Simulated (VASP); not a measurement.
Set up this calculation in VASP 6.6.1, as the native input.

| Item | Value |
| --- | --- |
| Task | single point |
| Functional | PBE |
| Dispersion | D3(BJ) |
| Potentials or basis | VASP PAW PBE potentials, release 64 (Al, As) |
| Cutoff | 500 eV |
| k mesh | 6 × 6 × 6 |
| Occupations | gaussian, width 0.01 eV |
| Spin | no spin polarisation |
| Dipole correction | no |
| Further INCAR settings | ALGO = Normal; EDIFF = 1e-06; NBANDS = 11 |

The structure of AlAs lies in POSCAR:

```
AlAs
1.0
    0.0000000000      2.8322835996      2.8322835996
    2.8322835996      0.0000000000      2.8322835996
    2.8322835996      2.8322835996      0.0000000000
Al As
1 1
Direct
    0.0000000000      0.0000000000      0.0000000000
    0.7500000000      0.7500000000      0.7500000000
```

These files were run (other wordings do the same):

INCAR

```
SYSTEM = AlAs
PREC     = Accurate       ! precision mode
ENCUT    = 500            ! plane-wave cutoff, eV
EDIFF    = 1E-6           ! SCF threshold, eV
ISMEAR   = 0              ! smearing method
SIGMA    = 0.01           ! smearing width, eV
LREAL    = .FALSE.        ! projectors in reciprocal space
LASPH    = .TRUE.         ! aspherical terms in the spheres
NELM     = 120            ! most SCF steps
ALGO     = Normal         ! electronic algorithm
ISIF     = 2              ! what is computed and relaxed
LWAVE    = .FALSE.        ! write WAVECAR
LCHARG   = .FALSE.        ! write CHGCAR
GGA      = PE             ! functional
IVDW     = 12             ! dispersion correction
NBANDS   = 11             ! bands
GGA_COMPAT= .FALSE.
```

KPOINTS

```
regular mesh
0
G
  6 6 6
  0 0 0
```

Potentials or basis: VASP PAW PBE potentials, release 64 (Al, As).

The run is started by

```console
$ cat potpaw_PBE.64/Al/POTCAR potpaw_PBE.64/As/POTCAR > POTCAR
$ mpirun -np 1 vasp_std > vasp.out
```

It gave:

The pressure is 0.2 GPa. The band gap on the k mesh is 1.43 eV (least direct gap 2.04 eV) and the dispersion energy per atom is -0.316 eV.

Run time: 21 s on 1 thread of Intel Xeon 8259CL (shared host), peak memory 0.17 GiB.
